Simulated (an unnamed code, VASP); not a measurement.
Given: the input of a run of the unnamed code on I.

input.yaml

```yaml
crystal:
  lattice:
    - [3.635035, -2.39502, 0.0]
    - [3.635035, 2.39502, 0.0]
    - [0.0, 0.0, 9.79344]
  atoms:
    - { symbol: I, position: [0.6493, 0.3507, 0.3844] }
    - { symbol: I, position: [0.1493, 0.8507, 0.1156] }
    - { symbol: I, position: [0.3507, 0.6493, 0.6156] }
    - { symbol: I, position: [0.8507, 0.1493, 0.8844] }
hamiltonian:
  xc:
    exchange: pbe
    correlation: pbe
    exx: { coeff: 0.35, omega: 0.2078699 }
  pseudopotentials: { kind: paw }
kpoints:
  mp_grid: { grid: [4, 4, 2] }
scf:
  occupations: { method: fermi_dirac, width: 0.05 }
output:
  forces: true
  stress: true
  eigenvalues: true
```

Potentials or basis: unnamed-code PAW.

The run is started by

```console
$ dft run input.yaml --threads 2 --pin off --max-ram 5632MiB --backend cpu --events-out ev --progress --plain --runs-dir out
```

Task: Translate it to VASP 6.6.1. Potentials there: VASP PAW PBE potentials, release 64 (I).

Result: As run (the cutoff follows the program's own potentials):

The input POSCAR:

```
I
1.0
    3.6350350000     -2.3950200000      0.0000000000
    3.6350350000      2.3950200000      0.0000000000
    0.0000000000      0.0000000000      9.7934400000
I
4
Direct
    0.6493000000      0.3507000000      0.3844000000
    0.1493000000      0.8507000000      0.1156000000
    0.3507000000      0.6493000000      0.6156000000
    0.8507000000      0.1493000000      0.8844000000
```

File INCAR.step1:

```
PREC = Accurate
ENCUT = 520
EDIFF = 1E-5
ISMEAR = -1
SIGMA = 0.05
LREAL = False
LASPH = True
NELM = 100
ALGO = Normal
ISIF = 2
LWAVE = True
LCHARG = False
GGA = PE
NBANDS = 22
```

The input INCAR.step2:

```
PREC = Accurate
ENCUT = 520
EDIFF = 1E-7
ISMEAR = -1
SIGMA = 0.05
LREAL = False
LASPH = True
NELM = 100
ALGO = Normal
ISIF = 2
LWAVE = False
LCHARG = False
GGA = PE
LHFCALC = True
AEXX = 0.35
HFSCREEN = 0.2078699
PRECFOCK = Normal
ISTART = 1
NBANDS = 22
```

Contents of KPOINTS:

```
regular mesh
0
Gamma
  4 4 2
```

Potentials or basis: VASP PAW PBE potentials, release 64 (I).

The run is started by

```bash
$ cat potpaw_PBE.64/I/POTCAR > POTCAR
$ cp INCAR.step1 INCAR
$ mpirun -np 1 vasp_std > vasp.out
$ cp INCAR.step2 INCAR
$ mpirun -np 1 vasp_std > vasp.out
```

Both were run:

|  | VASP | unnamed code | unnamed code less VASP |
| --- | --- | --- | --- |
| gap on the k mesh at the Fermi level (eV) | 2.52 | 2.52 | +0.001 |
| least direct gap on the mesh (eV) | 2.75 | 2.76 | +0.010 |
| pressure (GPa) | 0.5 | 0.7 | +0.17 |
| traceless stress, the component that is largest in VASP (GPa) | 0.43 | 0.27 | -0.162 |
| rms of the force components (eV/Å) | 0.034 | 0.060 | +0.0262 |

VASP's potentials were made for PBE, not for PBE-based screened hybrid. Atom by atom the forces differ by 0.036 eV/Å (rms over components). With one functional, cell and mesh, what is left measures potentials, basis and numerics. VASP's potentials hold 28 valence electrons a cell and the unnamed code's 68, so a difference there can come from the potentials and not from the codes.

Neither program's run includes spin-orbit coupling.

How long it took:

- unnamed code: 85 s of wall time on 2 threads of an Arm Neoverse V1, started by `dft run input.yaml --threads 2 --pin off --max-ram 5632MiB --backend cpu --events-out ev --progress --plain --runs-dir out`.

Each run was timed once on a shared host, so it is rough. A time includes anything else that the run computed. The unnamed code was a development build. These times show the scale of the cost.
